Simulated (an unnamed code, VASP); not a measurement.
## One calculation of SnO2, two programs

The input POSCAR:

```
SnO2
1.0
    3.2208223525      0.0000000000      0.0000000000
   -1.6104111762      2.7893139784      0.0000000000
    0.0000000000      0.0000000000     28.5336526072
Sn O
1 2
Direct
    0.0000000000      0.0000000000      0.3154170314
    0.3333333333      0.6666666667      0.3496468758
    0.6666666667      0.3333333333      0.2811871870
```

Contents of INCAR.step1:

```
SYSTEM = SnO2
  PREC = Accurate
  ENCUT = 520
  ISMEAR = 0
  SIGMA = 0.01
  LREAL = .False.
  LASPH = .True.
  NELM = 60
  LDIPOL = .True.
  IDIPOL = 3
  DIPOL = 0.5 0.5 0.315
  NBANDS = 20
  GGA = PE
  ALGO = Normal
  EDIFF = 1E-4
  LWAVE = .True.
  LCHARG = .False.
```

Contents of INCAR.step2:

```
SYSTEM = SnO2
  PREC = Accurate
  ENCUT = 520
  EDIFF = 1E-6
  ISMEAR = 0
  SIGMA = 0.01
  LREAL = .False.
  LASPH = .True.
  NELM = 60
  ALGO = Normal
  ISIF = 2
  LWAVE = .False.
  LCHARG = .False.
  LDIPOL = .True.
  IDIPOL = 3
  DIPOL = 0.5 0.5 0.315
  METAGGA = R2SCAN
  LMIXTAU = .True.
  NBANDS = 20
  ISTART = 1
```

The input KPOINTS:

```
regular mesh
0
Gamma
  12 12 1
  0 0 0
```

Input for the unnamed code:

```yaml
crystal:
  lattice:
    - [3.2208223525, 0.0, 0.0]
    - [-1.6104111762, 2.7893139784, 0.0]
    - [0.0, 0.0, 28.5336526072]
  atoms:
    - { symbol: Sn, position: [0.0, 0.0, 0.3154170314] }
    - { symbol: O, position: [0.3333333333, 0.6666666667, 0.3496468758] }
    - { symbol: O, position: [0.6666666667, 0.3333333333, 0.281187187] }
  periodic: [true, true, false]
kpoints:
  mp_grid: { grid: [12, 12, 1] }
  band_path:
    path:
      - [0.0, 0.0, 0.0]
      - [0.5, 0.0, 0.0]
      - [0.3333333333, 0.3333333333, 0.0]
      - [0.05, 0.0, 0.0]
      - [0.25, 0.25, 0.0]
    npoints: 1
hamiltonian:
  xc: r2scan
scf:
  occupations: { method: fixed }
  n_extra_bands: 4
output:
  forces: true
  stress: true
  eigenvalues: true
```

Change from the starting cell: hydrostatic strain +1.0%.

Alike in both runs: task single point; functional r2SCAN; k mesh 12 × 12 × 1; no spin polarisation.

|  | VASP | unnamed code |
| --- | --- | --- |
| version | VASP 6.6.1 | unnamed code |
| potentials or method | VASP PAW PBE potentials, release 64 (Sn_d, O) | plane waves, PAW |
| plane-wave cutoff (eV) | 520 | 500 |
| occupations | gaussian, width 0.01 eV | fixed |
| valence electrons in the cell | 26 | 26 |

|  | VASP | unnamed code | unnamed code less VASP |
| --- | --- | --- | --- |
| gap on the k mesh at the Fermi level (eV) | 3.23 | 3.24 | +0.005 |
| rms of the force components (eV/Å) | 0.039 | 0.000 | -0.0389 |

VASP's potentials were made for PBE, not for r2SCAN. Atom by atom the forces differ by 0.039 eV/Å (rms over components).

Cost of the runs:

|  | unnamed code | VASP |
| --- | --- | --- |
| wall time | 2.8 s | not given |
| run on | 4 threads | 1 core |
| processor | AMD EPYC 9R45 (Zen 5) | Intel Xeon 8259CL |
| launch command | `dft run input.yaml --threads 4 --pin off --max-ram 5529MiB --backend cpu --events-out ev --progress --plain --runs-dir out` | `mpirun -np 1 vasp_std > vasp.out` |

Each run was timed once on a shared host, so it is rough. A time includes anything else that the run computed. The unnamed code was a development build.
